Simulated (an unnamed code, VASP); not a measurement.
One calculation of NaCl, two programs

INCAR

```
SYSTEM = NaCl
ALGO = Normal
EDIFF = 1E-6
EDIFFG = -0.04
ENCUT = 600
GGA = PE
IBRION = 2
ISIF = 3
ISMEAR = 0
LASPH = .True.
LCHARG = .False.
LREAL = .False.
LWAVE = .False.
NELM = 80
NSW = 90
PREC = Accurate
SIGMA = 0.1
```

File KPOINTS:

```
k-points
0
Gamma
  8 8 8
  0 0 0
```

POSCAR

```
NaCl
1.0
   -2.5359118500      2.5359118500      1.3843249400
    2.5359118500     -2.5359118500      1.3843249400
    2.5359118500      2.5359118500     -1.3843249400
Na Cl
1 1
Direct
    0.0000000000      0.0000000000      0.0000000000
    0.2500000000      0.7500000000      0.5000000000
```

Input for the unnamed code:

```yaml
crystal:
  lattice:
    - [-2.53591185, 2.53591185, 1.38432494]
    - [2.53591185, -2.53591185, 1.38432494]
    - [2.53591185, 2.53591185, -1.38432494]
  atoms:
    - { symbol: Na, position: [0.0, 0.0, 0.0] }
    - { symbol: Cl, position: [0.25, 0.75, 0.5] }
basis:
  ecutwfc: 420
kpoints:
  mp_grid: { grid: [8, 8, 8] }
hamiltonian:
  xc: pbe
scf:
  occupations: { method: gaussian, width: 0.1 }
  lower_state_search: "off"
output:
  forces: true
  stress: true
  eigenvalues: true
relax:
  adjacent_minimum: "off"
  f_tol: 0.04
  max_steps: 70
  cell: { stress_tol: 0.4 }
```

Alike in both runs: task relaxation of cell and atoms; functional PBE; k mesh 8 × 8 × 8; occupations gaussian, width 0.1 eV; no spin polarisation.

|  | VASP | unnamed code |
| --- | --- | --- |
| version | VASP 6.6.1 | unnamed code |
| potentials or method | VASP PAW PBE potentials, release 64 (Na_pv, Cl), cutoff 600 eV | scalar-relativistic, plane waves, PAW |
| valence electrons in the cell | 14 | 16 |

|  | VASP | unnamed code | unnamed code less VASP |
| --- | --- | --- | --- |
| gap on the k mesh at the Fermi level, each at its own relaxed structure (eV) | 4.52 | 4.66 | +0.140 |
| relaxed volume (Å³/atom) | 26.52 | 28.43 | +1.905 |
| relaxed length of the cell vector where the two differ most in proportion (Å) | 4.123 | 4.196 | +0.0732 |

One of these differences is far larger than is usual between the two programs; its cause wasn't traced. VASP's potentials hold 14 valence electrons a cell and the unnamed code's 16, so a difference there can come from the potentials and not from the codes.

Noted on VASP's run: the volume moved by over 15 %.

Run times:

|  | unnamed code | VASP |
| --- | --- | --- |
| wall time | 57 s | not given |
| run on | 1 thread | 1 core |
| processor | Arm Neoverse V2 | AMD EPYC 9R45 (Zen 5) |
| launch command | `dft run input.yaml --threads 1 --pin off --max-ram 2560MiB --backend cpu --events-out ev --progress --plain --runs-dir out` | `mpirun -np 1 vasp_std > vasp.out` |

Each time is that of a single run on a host shared with other jobs, which can slow it. The unnamed code's time covers its whole relaxation, of 20 steps. The unnamed code was a development build.
